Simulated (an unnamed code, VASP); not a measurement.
**One calculation of ZrAgO4, two programs**

Contents of INCAR:

```
SYSTEM = ZrAgO4
PREC = Accurate
ENCUT = 600
EDIFF = 1E-7
ISMEAR = 0
SIGMA = 0.1
LREAL = .FALSE.
LASPH = .TRUE.
NELM = 80
ALGO = Normal
ISIF = 3
LWAVE = .FALSE.
LCHARG = .FALSE.
GGA = PE
IBRION = 2
NSW = 90
EDIFFG = -0.04
```

The input KPOINTS:

```
Automatic mesh
0
G
  6 6 4
  0 0 0
```

Contents of POSCAR:

```
ZrAgO4
1.0
    3.7060779800      0.0000000000      0.0000000000
    0.0000000000      3.7060779800      0.0000000000
    0.0000000000      0.0000000000      5.2411857400
Zr Ag O
1 1 4
Direct
    0.0000000000      0.0000000000      0.0000000000
    0.5000000000      0.5000000000      0.5000000000
    0.5000000000      0.0000000000      0.2500000000
    0.0000000000      0.5000000000      0.7500000000
    0.5000000000      0.0000000000      0.7500000000
    0.0000000000      0.5000000000      0.2500000000
```

Input for the unnamed code:

```yaml
crystal:
  lattice:
    - [3.70607798, 0.0, 0.0]
    - [0.0, 3.70607798, 0.0]
    - [0.0, 0.0, 5.24118574]
  atoms:
    - { symbol: Zr, position: [0.0, 0.0, 0.0] }
    - { symbol: Ag, position: [0.5, 0.5, 0.5] }
    - { symbol: O, position: [0.5, 0.0, 0.25] }
    - { symbol: O, position: [0.0, 0.5, 0.75] }
    - { symbol: O, position: [0.5, 0.0, 0.75] }
    - { symbol: O, position: [0.0, 0.5, 0.25] }
basis:
  ecutwfc: 420
kpoints:
  mp_grid: { grid: [6, 6, 4] }
hamiltonian:
  xc: pbe
scf:
  occupations: { method: gaussian, width: 0.1 }
  lower_state_search: "off"
output:
  forces: true
  stress: true
  eigenvalues: true
relax:
  adjacent_minimum: "off"
  f_tol: 0.04
  max_steps: 70
  cell: { stress_tol: 0.4 }
```

Alike in both runs: task relaxation of cell and atoms; functional PBE; k mesh 6 × 6 × 4; occupations gaussian, width 0.1 eV; no spin polarisation.

```csv
,VASP,unnamed code
version,VASP 6.6.1,unnamed code
potentials or method,"VASP PAW PBE potentials, release 64 (Zr_sv, Ag, O)","scalar-relativistic, plane waves, PAW"
plane-wave cutoff (eV),600,420
valence electrons in the cell,47,55
```

```tsv
	VASP	unnamed code	unnamed code less VASP
gap on the k mesh at the Fermi level, each at its own relaxed structure (eV)	none	none	-
relaxed volume (Å³/atom)	11.61	11.64	+0.020
relaxed length of the cell vector where the two differ most in proportion (Å)	5.177	5.193	+0.0160
```

A gap of «none» marks a metal or a gap that the smearing closes. VASP's potentials hold 47 valence electrons a cell and the unnamed code's 55, so a difference there can come from the potentials and not from the codes.

How long it took:

- unnamed code: 25 s of wall time on 1 thread of an Intel Xeon Platinum 8488C (Sapphire Rapids), started by `dft run input.yaml --threads 1 --pin off --max-ram 2048MiB --backend cpu --events-out ev --progress --plain --runs-dir out`.

Each run was timed once on a host shared with other jobs, which can slow it. The unnamed code's time covers its whole relaxation, of 6 steps. The unnamed code was a development build. These times show the scale of the cost.
